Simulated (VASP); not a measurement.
# FeB2F2 (P4/mbm) in VASP: single point with PBE

Aim: the single point of FeB2F2 with PBE.

All numbers are computed with VASP 6.6.1; they aren't measurements. Logs are shortened: lines on timing, memory, paths and dates and some standing lists are left out, and cuts for length are marked.

## (1) The cell of the first run

The structure is tetragonal, space group P4/mbm (No. 127). Conventional cell: a = 5.358 Å, b = 5.358 Å, c = 2.977 Å, α = 90.00°, β = 90.00°, γ = 90.00°. Within 2.1 Å of B (site symmetry m2m) lie 1 B at 1.61 Å. Fe (site symmetry 4/m) has 4 B at 2.19 Å and 8 F at 2.46 Å and 2 Fe at 2.98 Å within 3.0 Å. F (site symmetry m2m) has 6 B at 2.18 to 2.19 Å and 4 Fe at 2.46 Å and 7 F at 2.77 to 2.98 Å within 3.0 Å.

## (2) Single point, PBE

INCAR reads:

```
  PREC = Accurate
  ENCUT = 600
  EDIFF = 1E-6
  ISMEAR = 1
  SIGMA = 0.079
  LREAL = F
  LASPH = T
  NELM = 120
  ALGO = Normal
  ISIF = 2
  LWAVE = F
  LCHARG = F
  GGA = PE
  NBANDS = 39
  GGA_COMPAT = F
```

KPOINTS reads:

```
regular mesh
0
Gamma
  5 5 9
```

POSCAR reads:

```
FeB2F2
1.0
    5.3576720000      0.0000000000      0.0000000000
    0.0000000000      5.3576720000      0.0000000000
    0.0000000000      0.0000000000      2.9773210000
B Fe F
4 2 4
Direct
    0.3940000000      0.8940000000      0.0000000000
    0.1060000000      0.3940000000      0.0000000000
    0.6060000000      0.1060000000      0.0000000000
    0.8940000000      0.6060000000      0.0000000000
    0.0000000000      0.0000000000      0.0000000000
    0.5000000000      0.5000000000      0.0000000000
    0.1830000000      0.6830000000      0.5000000000
    0.3170000000      0.1830000000      0.5000000000
    0.8170000000      0.3170000000      0.5000000000
    0.6830000000      0.8170000000      0.5000000000
```

Potentials or basis: VASP PAW PBE potentials, release 64 (B, Fe, F).

Command:

```
cat potpaw_PBE.64/B/POTCAR potpaw_PBE.64/Fe/POTCAR potpaw_PBE.64/F/POTCAR > POTCAR
mpirun -np 1 vasp_std > vasp.out
```

OUTCAR:

```text
PREC = Accurate
   ENCUT = 600
   EDIFF = 1E-6
   ISMEAR = 1
   LREAL = F
   LASPH = T
   NELM = 120
   ISIF = 2
   GGA = PE

 ion  position               nearest neighbor table
   1  0.394  0.894  0.000-   3 1.61   5 2.19   6 2.19
   2  0.106  0.394  0.000-   4 1.61   5 2.19   6 2.19
   3  0.606  0.106  0.000-   1 1.61   5 2.19   6 2.19
   4  0.894  0.606  0.000-   2 1.61   5 2.19   6 2.19
   5  0.000  0.000  0.000-   1 2.19   2 2.19   3 2.19   4 2.19   7 2.46   8 2.46   9 2.46  10 2.46
                             7 2.46   8 2.46   9 2.46  10 2.46
   6  0.500  0.500  0.000-   1 2.19   2 2.19   3 2.19   4 2.19   7 2.46   8 2.46   9 2.46  10 2.46
                             7 2.46   8 2.46   9 2.46  10 2.46
   7  0.183  0.683  0.500-   5 2.46   6 2.46   5 2.46   6 2.46
   8  0.317  0.183  0.500-   5 2.46   6 2.46   5 2.46   6 2.46
   9  0.817  0.317  0.500-   5 2.46   6 2.46   5 2.46   6 2.46
  10  0.683  0.817  0.500-   5 2.46   6 2.46   5 2.46   6 2.46

  LATTYP: Found a simple tetragonal cell.
 ALAT       =     5.3576720000
 C/A-ratio  =     0.5557116972

  Lattice vectors:

 A1 = (   5.3576720000,   0.0000000000,   0.0000000000)
 A2 = (   0.0000000000,   5.3576720000,   0.0000000000)
 A3 = (   0.0000000000,   0.0000000000,   2.9773210000)

Analysis of symmetry for initial positions (statically):
=====================================================================
 Subroutine PRICEL returns:
 Original cell was already a primitive cell.

 Routine SETGRP: Setting up the symmetry group for a
 simple tetragonal supercell.

 Subroutine GETGRP returns: Found 16 space group operations
 (whereof  8 operations were pure point group operations)
 out of a pool of 16 trial point group operations.

The static configuration has the point symmetry C_4h.
 The point group associated with its full space group is D_4h.

Analysis of symmetry for dynamics (positions and initial velocities):
=====================================================================
 Subroutine PRICEL returns:
 Original cell was already a primitive cell.

 Routine SETGRP: Setting up the symmetry group for a
 simple tetragonal supercell.

 Subroutine GETGRP returns: Found 16 space group operations
 (whereof  8 operations were pure point group operations)
 out of a pool of 16 trial point group operations.

The dynamic configuration has the point symmetry C_4h.
 The point group associated with its full space group is D_4h.

 Subroutine INISYM returns: Found 16 space group operations
 (whereof  8 operations are pure point group operations),
 and found     1 'primitive' translations

[... 120 lines left out ...]
   PSTRESS=    0.0 pullay stress
   NELECT =      56.0000    total number of electrons
   NUPDOWN=      -1.0000    fix difference up-down
   EMIN   =  10.00;   EMAX   =-10.00  energy-range for DOS
   EFERMI =   0.00;   METHOD = LEGACY
   ISMEAR =     1;   SIGMA  =   0.08  broadening in eV -4-tet -1-fermi 0-gaus
   EFERMI_NEDOS =   21; number of points for ismear=-14 and -15
   IALGO  =     38    algorithm
   IMIX   =      4    mixing-type and parameters
     AMIX     =   0.40;   BMIX     =  1.00
     AMIX_MAG =   1.60;   BMIX_MAG =  1.00
  volume/ion in A,a.u.               =       8.55        57.67
  Fermi-wavevector in a.u.,A,eV,Ry     =   1.421930  2.687058 27.509413  2.021885
  Thomas-Fermi vector in A             =   2.542688
   LORBIT       =      0    0 simple, 1 ext, 2 COOP (PROOUT), +10 PAW based schemes
   GGA     = PE    functional components
   LHFCALC =     F    Hartree Fock is set to
   AEXX    =    0.0000 exact exchange contribution
   IVDW    =     0    specifies the selected vdW correction
   LEPSILON=     F    determine dielectric tensor
   LRPA    =     F    only Hartree local field effects (RPA)
 non-spin polarized calculation
 Methfessel and Paxton  Order N= 1 SIGMA  =   0.08
  energy-cutoff  :      600.00
  volume of cell :       85.46
 maximum number of plane-waves:      2870
 NGX is ok and might be reduce to    48

 number of electron      56.0000018 magnetization

 Free energy of the ion-electron system (eV)
  ---------------------------------------------------
  ext. energy  EPLUGINS =         0.00000000
  ---------------------------------------------------
  free energy    TOTEN  =       -41.56127664 eV

  energy without entropy =      -41.55899316  energy(sigma->0) =      -41.56051548

 E-fermi :   5.4883     XC(G=0): -12.0042

 val. band max:        5.4859938878   @ k =   0.2000   0.2000   0.0000
 cond. band min:       5.4929384274   @ k =   0.4000   0.0000   0.2222
 fundamental gap:      0.0069445396
 Fermi energy:         5.4882634410

 k-point     1 :       0.0000    0.0000    0.0000
  band No.  band energies     occupation
      1     -20.0747      2.00000
      2     -19.4911      2.00000
      3     -19.4911      2.00000
      4     -19.3839      2.00000
      5      -5.6303      2.00000
      6      -3.3603      2.00000
[... 997 lines left out ...]
     38       9.9862      0.00000
     39      10.3123      0.00000

 [... further k-points ...]

------------------------ aborting loop because EDIFF is reached ----------------------------------------

  FORCE on cell =-STRESS in cart. coord.  units (eV):
  Direction    XX          YY          ZZ          XY          YZ          ZX
  --------------------------------------------------------------------------------------
  -------------------------------------------------------------------------------------
  Total        5.3352307      5.3352307     23.9302124      0.0000000      0.0000000     -0.0000000
  in kB      100.0197762    100.0197762    448.6206194      0.0000000      0.0000000     -0.0000000
  external PRESSURE =     216.2200572 kB  Pullay stress =       0.0000000 kB

 VOLUME and BASIS-vectors are now :
 -----------------------------------------------------------------------------
  energy-cutoff  :      600.00
  volume of cell :       85.46
      direct lattice vectors                 reciprocal lattice vectors
     5.357672000  0.000000000  0.000000000     0.186648231  0.000000000  0.000000000
     0.000000000  5.357672000  0.000000000     0.000000000  0.186648231  0.000000000
     0.000000000  0.000000000  2.977321000     0.000000000  0.000000000  0.335872417

 POSITION                                       TOTAL-FORCE (eV/Angst)
 -----------------------------------------------------------------------------------
      2.11092      4.78976      0.00000        -0.938033     -0.938033      0.000000
      0.56791      2.11092      0.00000         0.938033     -0.938033      0.000000
      3.24675      0.56791      0.00000         0.938033      0.938033      0.000000
      4.78976      3.24675      0.00000        -0.938033      0.938033     -0.000000
      0.00000      0.00000      0.00000         0.000000     -0.000000      0.000000
      2.67884      2.67884      0.00000         0.000000     -0.000000      0.000000
      0.98045      3.65929      1.48866         0.465963      0.465963     -0.000000
      1.69838      0.98045      1.48866        -0.465963      0.465963      0.000000
      4.37722      1.69838      1.48866        -0.465963     -0.465963      0.000000
      3.65929      4.37722      1.48866         0.465963     -0.465963     -0.000000
 -----------------------------------------------------------------------------------
    total drift:                                0.000000      0.000000      0.000000

  FREE ENERGIE OF THE ION-ELECTRON SYSTEM (eV)
  ---------------------------------------------------
  free  energy   TOTEN  =       -41.5612766410 eV

  energy  without entropy=      -41.5589931606  energy(sigma->0) =      -41.56051548
```

stdout:

```text
POSCAR found type information on POSCAR B FeF
 POSCAR found :  3 types and      10 ions
 scaLAPACK will be used
 LDA part: xc-table for (Slater+PW92), standard interpolation
 POSCAR, INCAR and KPOINTS ok, starting setup
 FFT: planning ... GRIDC
 FFT: planning ... GRID_SOFT
 FFT: planning ... GRID
 WAVECAR not read
 entering main loop
```

Run time: 2.1 min. Hardware: 1 thread of Intel Xeon (Emerald Rapids), shared host; peak memory 0.28 GiB.

Results:

```
Free energy            : -41.5613 eV
Pressure               : 21.6 GPa
Largest force          : 1.327 eV/Å
Band gap on the k mesh : zero (bands 28 and 29 overlap by 0.24 eV)
```

Forces in eV/Å, atoms in the order of the input:
```
B   -0.938 -0.938  0.000
B    0.938 -0.938  0.000
B    0.938  0.938  0.000
B   -0.938  0.938  0.000
Fe   0.000  0.000  0.000
Fe   0.000  0.000  0.000
F    0.466  0.466  0.000
F   -0.466  0.466  0.000
F   -0.466 -0.466  0.000
F    0.466 -0.466  0.000
```

Levels at points of the mesh, in eV from the Fermi level:
```
           k point  band 24  band 25  band 26  band 27  band 28  band 29  band 30  band 31  band 32  band 33
(0.00, 0.00, 0.00)    -1.49    -0.37    -0.34    -0.34    -0.22     0.01     0.11     0.11     1.23     1.23
```

Caveat: the stress differs along the axes, from 10 to 45 GPa; the run has no spin polarisation; forces of over 1 eV/Å act on the atoms, so gaps and moduli don't describe the material at rest. Spin polarisation is off, so any magnetic state and its effect on volume and gap are missing.
